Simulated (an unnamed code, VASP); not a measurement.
## SnO2 in VASP and in the unnamed code

File POSCAR:

```
SnO2
1.0
    2.9396146541      0.0000000000      0.0000000000
   -1.4698073271      2.5457809678      0.0000000000
    0.0000000000      0.0000000000     28.8864204808
Sn O
1 2
Direct
    0.3333333333      0.6666666667      0.3115650832
    0.6666666667      0.3333333333      0.3539509077
    0.6666666667      0.3333333333      0.2691792587
```

The input INCAR.step1:

```
PREC = Accurate
ENCUT = 1100
ISMEAR = 0
SIGMA = 0.01
LREAL = False
LASPH = True
NELM = 120
LDIPOL = True
IDIPOL = 3
DIPOL = 0.5 0.5 0.312
NBANDS = 20
GGA = PE
ALGO = Normal
EDIFF = 1E-5
LWAVE = True
LCHARG = False
GGA_COMPAT = False
NELMDL = -8
```

INCAR.step2

```
PREC = Accurate
ENCUT = 1100
EDIFF = 1E-6
ISMEAR = 0
SIGMA = 0.01
LREAL = False
LASPH = True
NELM = 120
ALGO = Normal
ISIF = 2
LWAVE = False
LCHARG = False
LDIPOL = True
IDIPOL = 3
DIPOL = 0.5 0.5 0.312
METAGGA = R2SCAN
LMIXTAU = True
NBANDS = 20
ISTART = 1
GGA_COMPAT = False
```

Contents of KPOINTS:

```
regular mesh
0
Gamma
  12 12 1
```

Input for the unnamed code:

```yaml
crystal:
  lattice:
    - [2.9396146541, 0.0, 0.0]
    - [-1.4698073271, 2.5457809678, 0.0]
    - [0.0, 0.0, 28.8864204808]
  atoms:
    - { symbol: Sn, position: [0.3333333333, 0.6666666667, 0.3115650832] }
    - { symbol: O, position: [0.6666666667, 0.3333333333, 0.3539509077] }
    - { symbol: O, position: [0.6666666667, 0.3333333333, 0.2691792587] }
  periodic: [true, true, false]
kpoints:
  mp_grid: { grid: [12, 12, 1] }
  band_path:
    path: [[0.0, 0.0, 0.0], [0.5, 0.0, 0.0], [0.3333333333, 0.3333333333, 0.0]]
    npoints: 1
hamiltonian:
  xc: r2scan
scf:
  occupations: { method: fixed }
  n_extra_bands: 4
output:
  forces: true
  stress: true
  eigenvalues: true
  write_density: true
  write_potential: true
  elf: true
  volumetric_format: npy
```

Change from the starting cell: hydrostatic strain -4.0%.

Alike in both runs: task single point; functional r2SCAN; k mesh 12 × 12 × 1; no spin polarisation.

|  | VASP | unnamed code |
| --- | --- | --- |
| version | VASP 6.6.1 | unnamed code |
| potentials or method | VASP PAW PBE potentials, release 64 (Sn_d, O_h) | plane waves, PAW |
| plane-wave cutoff (eV) | 1100 | 500 |
| occupations | gaussian, width 0.01 eV | fixed |
| valence electrons in the cell | 26 | 26 |

|  | VASP | unnamed code | unnamed code less VASP |
| --- | --- | --- | --- |
| gap on the k mesh at the Fermi level (eV) | 1.67 | 1.66 | -0.018 |
| rms of the force components (eV/Å) | 0.059 | 0.000 | -0.0587 |

VASP's potentials were made for PBE, not for r2SCAN. Atom by atom the forces differ by 0.059 eV/Å (rms over components). The unnamed code's warnings: xc potential rough in thin density.

How long it took:

- unnamed code: 7 s of wall time on 4 threads of an Arm Neoverse V2, started by `dft run input.yaml --threads 4 --pin off --max-ram 5529MiB --backend cpu --events-out ev --progress --plain --runs-dir out`.

Each run was timed once on a shared host, so it is rough. A time includes anything else that the run computed. The unnamed code was a development build.
